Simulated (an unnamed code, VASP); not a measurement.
Ti2O in VASP and in the unnamed code

INCAR

```
SYSTEM = Ti2O
PREC = Accurate
ENCUT = 520
EDIFF = 1E-6
ISMEAR = 0
SIGMA = 0.1
LREAL = .False.
LASPH = .True.
NELM = 60
ALGO = Normal
ISIF = 2
LWAVE = .False.
LCHARG = .False.
GGA = PS
NBANDS = 22
```

The input KPOINTS:

```
Automatic mesh
0
Gamma
  24 24 12
  0 0 0
```

POSCAR

```
Ti2O
1.0
    2.9193980238      0.0000000000      0.0000000000
   -1.4596990119      2.5282728524      0.0000000000
    0.0000000000      0.0000000000      4.7130000000
Ti O
2 1
Direct
    0.6666666667      0.3333333333      0.2787400000
    0.3333333333      0.6666666667      0.7212600000
    0.0000000000      0.0000000000      0.0000000000
```

Input for the unnamed code:

```yaml
crystal:
  lattice:
    - [2.9193980238, 0.0, 0.0]
    - [-1.4596990119, 2.5282728524, 0.0]
    - [0.0, 0.0, 4.713]
  atoms:
    - { symbol: Ti, position: [0.6666666667, 0.3333333333, 0.27874] }
    - { symbol: Ti, position: [0.3333333333, 0.6666666667, 0.72126] }
    - { symbol: O, position: [0.0, 0.0, 0.0] }
basis:
  ecutwfc: 420
kpoints:
  mp_grid: { grid: [24, 24, 12] }
hamiltonian:
  xc: pbesol
scf:
  occupations: { method: gaussian, width: 0.1 }
output:
  forces: true
  stress: true
  eigenvalues: true
```

Alike in both runs: task single point; functional PBEsol; k mesh 24 × 24 × 12; occupations gaussian, width 0.1 eV; no spin polarisation.

|  | VASP | unnamed code |
| --- | --- | --- |
| version | VASP 6.6.1 | unnamed code |
| potentials or method | VASP PAW PBE potentials, release 64 (Ti_sv, O) | scalar-relativistic, plane waves, PAW |
| plane-wave cutoff (eV) | 520 | 420 |
| valence electrons in the cell | 30 | 30 |

|  | VASP | unnamed code | unnamed code less VASP |
| --- | --- | --- | --- |
| gap on the k mesh at the Fermi level (eV) | none | none | - |
| pressure (GPa) | 4.7 | 4.4 | -0.24 |
| traceless stress, the component that is largest in VASP (GPa) | 3.22 | 3.21 | -0.012 |
| rms of the force components (eV/Å) | 0.603 | 0.626 | +0.0225 |

VASP's potentials were made for PBE, not for PBEsol. Atom by atom the forces differ by 0.022 eV/Å (rms over components). A gap of «none» marks a metal or a gap that the smearing closes. With one functional, cell and mesh, what is left measures potentials, basis and numerics.

Run times:

|  | VASP | unnamed code |
| --- | --- | --- |
| wall time | not given | 38 s |
| run on | 1 core | 1 thread |
| processor | Intel Xeon 6975P-C (Granite Rapids) | Intel Xeon at 2.5 GHz (Skylake/Cascade Lake) |
| launch command | `mpirun -np 1 vasp_std > vasp.out` | `dft run input.yaml --threads 1 --pin off --max-ram 2560MiB --backend cpu --events-out ev --progress --plain --runs-dir out` |

Each time is that of a single run on a shared host, so it is rough. A run may also have computed things that aren't shown. The unnamed code was a development build. These times show the scale of the cost.
